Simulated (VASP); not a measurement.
LiH, 2 atoms in the cell. Symmetry: Fm-3m, No. 225, cubic system. Conventional cell: a = 4.007 Å, b = 4.007 Å, c = 4.007 Å, α = 90.00°, β = 90.00°, γ = 90.00°. Within 2.7 Å of Li (site symmetry m-3m) lie 6 H at 2.00 Å. H (site symmetry m-3m) has 6 Li at 2.00 Å within 2.7 Å. 

| Quantity | Value |
| --- | --- |
| Program | VASP 6.6.1 |
| Task | single point |
| Functional | LDA |
| Potentials or basis | VASP PAW LDA potentials, release 64 (Li_sv, H) |
| Cutoff | 750 eV |
| k mesh | 10 × 10 × 10 |
| Occupations | gaussian, width 0.02 eV |
| Spin | collinear spin |
| Starting moments | [1.0, 1.0] μB |
| Dipole correction | no |
| Further INCAR settings | ALGO = Normal; EDIFF = 1e-06; NBANDS = 13 |

Potentials or basis: VASP PAW LDA potentials, release 64 (Li_sv, H).

Launch:

```console
$ cat potpaw_LDA.64/Li_sv/POTCAR potpaw_LDA.64/H/POTCAR > POTCAR
$ mpirun -np 1 vasp_std > vasp.out
```

Hardware: 1 thread of AMD EPYC 7R13 Processor (Zen 3) (shared host).

**Question.** Estimate the wall time of this run.

**Answer.** Wall time 40 s on 1 thread of AMD EPYC 7R13 Processor (Zen 3), on a shared host, peak memory 0.12 GiB. Counts: scf iterations 13, k points 47.
